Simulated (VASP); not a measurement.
# GaN (F-43m) in VASP: single point with r2SCAN

Aim: the single point of GaN with r2SCAN.

Program: VASP 6.6.1. These are calculated values, not measurements. Logs are shortened: lines on timing, memory, paths and dates and some standing lists are left out, and cuts for length are marked.

### 1 The cell of the first run

It takes space group F-43m (No. 216, cubic). Conventional cell: a = 4.549 Å, b = 4.549 Å, c = 4.549 Å, α = 90.00°, β = 90.00°, γ = 90.00°. Within 2.6 Å of Ga (site symmetry -43m) lie 4 N at 1.97 Å. N (site symmetry -43m) has 4 Ga at 1.97 Å within 2.6 Å.

### 2 Single point, r2SCAN

POSCAR reads:

```
GaN
1.0
    3.2165054341      0.0000000000      0.0000000000
    0.0000000000      4.5488256303      0.0000000000
    0.0000000000      0.0000000000      3.2165054341
Ga N
2 2
Direct
    0.0000000000      0.0000000000      0.0000000000
    0.5000000000      0.5000000000      0.5000000000
    0.5000000000      0.2500000000      0.0000000000
    0.0000000000      0.7500000000      0.5000000000
```

INCAR.step1 reads:

```
SYSTEM = GaN
ALGO = Normal ; EDIFF = 1E-5
ENCUT = 660 ; GGA = PE
GGA_COMPAT = .False. ; ISMEAR = 0
LASPH = .True. ; LCHARG = .False.
LREAL = .False. ; LWAVE = .True.
NBANDS = 26 ; NELM = 120
PREC = Accurate ; SIGMA = 0.02
```

INCAR.step2 reads:

```
SYSTEM = GaN
ALGO = Normal ; EDIFF = 1E-6
ENCUT = 660 ; GGA_COMPAT = .False.
ISIF = 2 ; ISMEAR = 0
ISTART = 1 ; LASPH = .True.
LCHARG = .True. ; LELF = .True.
LMIXTAU = .True. ; LREAL = .False.
LVHAR = .True. ; LWAVE = .False.
METAGGA = R2SCAN ; NBANDS = 26
NELM = 120 ; PREC = Accurate
SIGMA = 0.02
```

KPOINTS reads:

```
k-points
0
Gamma
  8 6 8
  0 0 0
```

Potentials or basis: VASP PAW PBE potentials, release 64 (Ga_d, N).

Command:

```
$ cat potpaw_PBE.64/Ga_d/POTCAR potpaw_PBE.64/N/POTCAR > POTCAR
$ cp INCAR.step1 INCAR
$ mpirun -np 1 vasp_std > vasp.out
$ cp INCAR.step2 INCAR
$ mpirun -np 1 vasp_std > vasp.out
```

OUTCAR:

```text
SYSTEM = GaN
   EDIFF = 1E-6
   ENCUT = 660
   ISIF = 2
   ISMEAR = 0
   ISTART = 1
   LASPH = .True.
   LREAL = .False.
   METAGGA = R2SCAN
   NELM = 120
   PREC = Accurate

 ion  position               nearest neighbor table
   1  0.000  0.000  0.000-   3 1.97   4 1.97   4 1.97   3 1.97
   2  0.500  0.500  0.500-   3 1.97   4 1.97   3 1.97   4 1.97
   3  0.500  0.250  0.000-   1 1.97   2 1.97   2 1.97   1 1.97
   4  0.000  0.750  0.500-   1 1.97   2 1.97   1 1.97   2 1.97

  LATTYP: Found a simple tetragonal cell.
 ALAT       =     3.2165054341
 C/A-ratio  =     1.4142135692

  Lattice vectors:

 A1 = (  -3.2165054341,   0.0000000000,   0.0000000000)
 A2 = (   0.0000000000,   0.0000000000,   3.2165054341)
 A3 = (   0.0000000000,   4.5488256303,   0.0000000000)

Analysis of symmetry for initial positions (statically):
=====================================================================
 Subroutine PRICEL returns following result:

  LATTYP: Found a face centered cubic cell.
 ALAT       =     4.5488256193

  Lattice vectors:

 A1 = (  -1.6082527171,   2.2744128151,   1.6082527171)
 A2 = (   0.0000000000,   0.0000000000,   3.2165054341)
 A3 = (   1.6082527171,   2.2744128151,   1.6082527171)

   2 primitive cells build up your supercell.

 Routine SETGRP: Setting up the symmetry group for a
 simple tetragonal supercell.

 Subroutine GETGRP returns: Found  8 space group operations
 (whereof  8 operations were pure point group operations)
 out of a pool of 16 trial point group operations.

The static configuration has the point symmetry D_2d.

Analysis of symmetry for dynamics (positions and initial velocities):
=====================================================================
 Subroutine PRICEL returns following result:

  LATTYP: Found a face centered cubic cell.
 ALAT       =     4.5488256193

  Lattice vectors:

 A1 = (  -1.6082527171,   2.2744128151,   1.6082527171)
 A2 = (   0.0000000000,   0.0000000000,   3.2165054341)
 A3 = (   1.6082527171,   2.2744128151,   1.6082527171)

   2 primitive cells build up your supercell.

 Routine SETGRP: Setting up the symmetry group for a
 simple tetragonal supercell.

 Subroutine GETGRP returns: Found  8 space group operations
 (whereof  8 operations were pure point group operations)
 out of a pool of 16 trial point group operations.

The dynamic configuration has the point symmetry D_2d.

 Subroutine INISYM returns: Found  8 space group operations
 (whereof  8 operations are pure point group operations),
 and found     2 'primitive' translations

----------------------------------------------------------------------------------------

                                     Primitive cell

  volume of cell :      23.5309

  direct lattice vectors                    reciprocal lattice vectors
    -1.608252717  2.274412815  1.608252717    -0.310896412  0.219836960  0.000000000
     0.000000000  0.000000000  3.216505434     0.000000000 -0.219836960  0.310896412
     1.608252717  2.274412815  1.608252717     0.310896412  0.219836960  0.000000000

  length of vectors
     3.216505442  3.216505434  3.216505442     0.380768786  0.380768786  0.380768786

  position of ions in fractional coordinates (direct lattice)
     0.000000000  0.000000000  0.000000000
     0.750000000  0.750000000  0.750000000

  ion indices of the primitive-cell ions
   primitive index   ion index
                 1           1
                 2           3

----------------------------------------------------------------------------------------

 KPOINTS: k-points

Automatic generation of k-mesh.
 Grid dimensions read from file:
 generate k-points for:    8    6    8

 Generating k-lattice:

  Cartesian coordinates                     Fractional coordinates (reciprocal lattice)
     0.038862052  0.000000000  0.000000000     0.125000000  0.000000000  0.000000000
     0.000000000  0.036639493  0.000000000     0.000000000  0.166666667  0.000000000
     0.000000000  0.000000000  0.038862052     0.000000000  0.000000000  0.125000000

  Length of vectors
     0.038862052  0.036639493  0.038862052

  Shift w.r.t. Gamma in fractional coordinates (k-lattice)
     0.000000000  0.000000000  0.000000000

 Subroutine IBZKPT returns following result:
 ===========================================

 Found     60 irreducible k-points:

 Following reciprocal coordinates:
            Coordinates               Weight
  0.000000  0.000000  0.000000      1.000000
  0.125000  0.000000  0.000000      4.000000
  0.250000  0.000000  0.000000      4.000000
  0.375000  0.000000  0.000000      4.000000
  0.500000  0.000000  0.000000      2.000000
  0.000000  0.166667  0.000000      2.000000
[... 16 lines left out ...]
  0.375000  0.000000  0.125000      8.000000
  0.500000  0.000000  0.125000      4.000000
 [... further k-points ...]
   k-points           NKPTS =     60   k-points in BZ     NKDIM =     60   number of bands    NBANDS=     26
   number of dos      NEDOS =    301   number of ions     NIONS =      4
   total plane-waves  NPLWV =  31360
   dimension x,y,z NGX =    28 NGY =   40 NGZ =   28
   dimension x,y,z NGXF=    56 NGYF=   80 NGZF=   56
   ions per type =               2   2
   NGX,Y,Z   is equivalent  to a cutoff of  14.47, 14.62, 14.47 a.u.
   NGXF,Y,Z  is equivalent  to a cutoff of  28.94, 29.24, 28.94 a.u.
 SYSTEM =  GaN
   PREC   = accura    normal or accurate (medium, high low for compatibility)
   ISTART =      1    job   : 0-new  1-cont  2-samecut
   ICHARG =      0    charge: 1-file 2-atom 10-const
   ISPIN  =      1    spin polarized calculation?
   LNONCOLLINEAR =      F non collinear calculations
   LSORBIT =      F    spin-orbit coupling
   LASPH  =      T    aspherical Exc in radial PAW
   ENCUT  =  660.0 eV  48.51 Ry    6.96 a.u.   6.74  9.53  6.74*2*pi/ulx,y,z
   NELM   =    120;   NELMIN=  2; NELMDL=  0     # of ELM steps
   EDIFF  = 0.1E-05   stopping-criterion for ELM
   LREAL  =      F    real-space projection
   EDIFFG = 0.1E-04   stopping-criterion for IOM
   NSW    =      0    number of steps for IOM
   IBRION =     -1    ionic relax: 0-MD 1-quasi-New 2-CG
   NFREE  =      0    steps in history (QN), initial steepest desc. (CG)
   ISIF   =      2    stress and relaxation
   ISYM   =      2    0-nonsym 1-usesym 2-fastsym
   POTIM  = 0.5000    time-step for ionic-motion
   TEBEG  =    0.0;   TEEND  =   0.0 temperature during run
   PSTRESS=    0.0 pullay stress
   NELECT =      36.0000    total number of electrons
   NUPDOWN=      -1.0000    fix difference up-down
   EMIN   =  10.00;   EMAX   =-10.00  energy-range for DOS
   EFERMI =   0.00;   METHOD = LEGACY
   ISMEAR =     0;   SIGMA  =   0.02  broadening in eV -4-tet -1-fermi 0-gaus
   EFERMI_NEDOS =   21; number of points for ismear=-14 and -15
   IALGO  =     38    algorithm
   IMIX   =      4    mixing-type and parameters
     AMIX     =   0.40;   BMIX     =  1.00
     AMIX_MAG =   1.60;   BMIX_MAG =  1.00
  volume/ion in A,a.u.               =      11.77        79.40
  Fermi-wavevector in a.u.,A,eV,Ry     =   1.497223  2.829340 30.499847  2.241676
  Thomas-Fermi vector in A             =   2.609138
   LORBIT       =      0    0 simple, 1 ext, 2 COOP (PROOUT), +10 PAW based schemes
   METAGGA = R2SCAN    functional components
   LHFCALC =     F    Hartree Fock is set to
   AEXX    =    0.0000 exact exchange contribution
   IVDW    =     0    specifies the selected vdW correction
   LEPSILON=     F    determine dielectric tensor
   LRPA    =     F    only Hartree local field effects (RPA)
 non-spin polarized calculation
 Gauss-broadening in eV      SIGMA  =   0.02
  energy-cutoff  :      660.00
  volume of cell :       47.06
 maximum number of plane-waves:      1868
 NGX is ok and might be reduce to    28

 number of electron      36.0000009 magnetization

 Free energy of the ion-electron system (eV)
  ---------------------------------------------------
  ext. energy  EPLUGINS =         0.00000000
  ---------------------------------------------------
  free energy    TOTEN  =       -43.77523809 eV

  energy without entropy =      -43.77523809  energy(sigma->0) =      -43.77523809

 E-fermi :   4.8460     XC(G=0): -12.4720

 val. band max:        4.7206361330   @ k =   0.0000   0.0000   0.0000
 cond. band min:       6.6549507918   @ k =   0.0000   0.0000   0.0000
 fundamental gap:      1.9343146589
 Fermi energy:         4.8460005613

 k-point     1 :       0.0000    0.0000    0.0000
  band No.  band energies     occupation
      1     -11.7758      2.00000
      2     -10.6979      2.00000
      3      -9.0961      2.00000
      4      -9.0957      2.00000
      5      -9.0957      2.00000
      6      -8.9856      2.00000
[... 18 lines left out ...]
     25      17.0873      0.00000
     26      19.3561      0.00000

 k-point     2 :       0.1250    0.0000    0.0000
  band No.  band energies     occupation
      1     -11.6671      2.00000
      2     -10.6992      2.00000
      3      -9.0843      2.00000
      4      -9.0781      2.00000
      5      -9.0543      2.00000
      6      -8.9735      2.00000
[... 18 lines left out ...]
     25      16.9498      0.00000
     26      18.9506      0.00000

 k-point     3 :       0.2500    0.0000    0.0000
  band No.  band energies     occupation
      1     -11.3910      2.00000
      2     -10.7120      2.00000
      3      -9.0523      2.00000
      4      -9.0402      2.00000
      5      -8.9658      2.00000
      6      -8.8976      2.00000
[... 18 lines left out ...]
     25      16.4088      0.00000
     26      18.1474      0.00000

 k-point     4 :       0.3750    0.0000    0.0000
  band No.  band energies     occupation
      1     -11.0833      2.00000
      2     -10.7578      2.00000
      3      -9.0086      2.00000
      4      -9.0060      2.00000
      5      -8.9809      2.00000
      6      -8.8979      2.00000
[... 18 lines left out ...]
     25      16.3608      0.00000
     26      17.2872      0.00000
[... 496 lines left out ...]
      1     -11.3071      2.00000
      2     -10.7061      2.00000
      3      -9.0253      2.00000
      4      -9.0139      2.00000
      5      -8.9534      2.00000
      6      -8.9029      2.00000
[... 18 lines left out ...]
     25      16.5596      0.00000
     26      17.0377      0.00000

 k-point    23 :       0.3750    0.0000    0.1250
  band No.  band energies     occupation
      1     -11.0277      2.00000
      2     -10.7429      2.00000
      3      -8.9922      2.00000
      4      -8.9744      2.00000
      5      -8.9677      2.00000
      6      -8.9068      2.00000
[... 18 lines left out ...]
     25      17.0051      0.00000
     26      17.4028      0.00000

 k-point    24 :       0.5000    0.0000    0.1250
  band No.  band energies     occupation
      1     -10.8377      2.00000
      2     -10.8377      2.00000
      3      -8.9744      2.00000
      4      -8.9744      2.00000
      5      -8.9400      2.00000
      6      -8.9400      2.00000
[... 18 lines left out ...]
     25      17.2940      0.00000
     26      17.2940      0.00000

 [... further k-points ...]
[... 5 lines left out ...]
  --------------------------------------------------------------------------------------
  -------------------------------------------------------------------------------------
  Total       -1.5491824     -1.5018244     -1.5491824      0.0000000      0.0000000      0.0000000
  in kB      -52.7406249    -51.1283602    -52.7406249      0.0000000      0.0000000      0.0000000
  external PRESSURE =     -52.2032033 kB  Pullay stress =       0.0000000 kB

 VOLUME and BASIS-vectors are now :
 -----------------------------------------------------------------------------
  energy-cutoff  :      660.00
  volume of cell :       47.06
      direct lattice vectors                 reciprocal lattice vectors
     3.216505434  0.000000000  0.000000000     0.310896412  0.000000000  0.000000000
     0.000000000  4.548825630  0.000000000     0.000000000  0.219836960  0.000000000
     0.000000000  0.000000000  3.216505434     0.000000000  0.000000000  0.310896412

 POSITION                                       TOTAL-FORCE (eV/Angst)
 -----------------------------------------------------------------------------------
      0.00000      0.00000      0.00000        -0.000000      0.000000     -0.000000
      1.60825      2.27441      1.60825         0.000000      0.000000      0.000000
      1.60825      1.13721      0.00000         0.000000     -0.000000      0.000000
      0.00000      3.41162      1.60825         0.000000     -0.000000     -0.000000
 -----------------------------------------------------------------------------------
    total drift:                                0.000000     -0.000001      0.000000

  FREE ENERGIE OF THE ION-ELECTRON SYSTEM (eV)
  ---------------------------------------------------
  free  energy   TOTEN  =       -43.7752380943 eV

  energy  without entropy=      -43.7752380943  energy(sigma->0) =      -43.77523809
```

It took 6.7 min on 1 thread of Intel Xeon 8481C, shared host; peak memory 0.24 GiB.

What came out:

```
Free energy            : -43.7752 eV
Pressure               : -5.2 GPa
Band gap on the k mesh : 1.93 eV
```

Levels at points of the mesh, in eV from the valence-band top:
```tsv
k point	band 14	band 15	band 16	band 17	band 18	band 19	band 20	band 21	band 22	band 23
(0.00, 0.00, 0.00)	-2.69	-2.69	0.00	0.00	0.00	1.93	3.75	7.07	10.82	10.82
(0.50, 0.00, 0.00)	-5.33	-3.22	-3.22	-1.02	-1.02	6.82	6.82	8.00	8.00	10.05
(0.00, 0.50, 0.00)	-3.48	-1.48	-1.48	-1.48	-1.48	4.94	4.94	7.82	7.82	12.17
(0.50, 0.50, 0.00)	-6.97	-0.96	-0.96	-0.96	-0.96	4.96	4.96	9.29	9.29	10.85
(0.50, 0.00, 0.50)	-6.10	-2.69	-2.69	-2.69	-2.69	3.75	3.75	7.07	7.07	12.37
(0.50, 0.50, 0.50)	-5.66	-3.67	-3.67	-3.56	-3.56	6.66	6.66	8.81	8.81	10.72
```

Caveat: the cell stands under tension; the PAW data sets were made with another functional, which shifts forces and pressure a little.
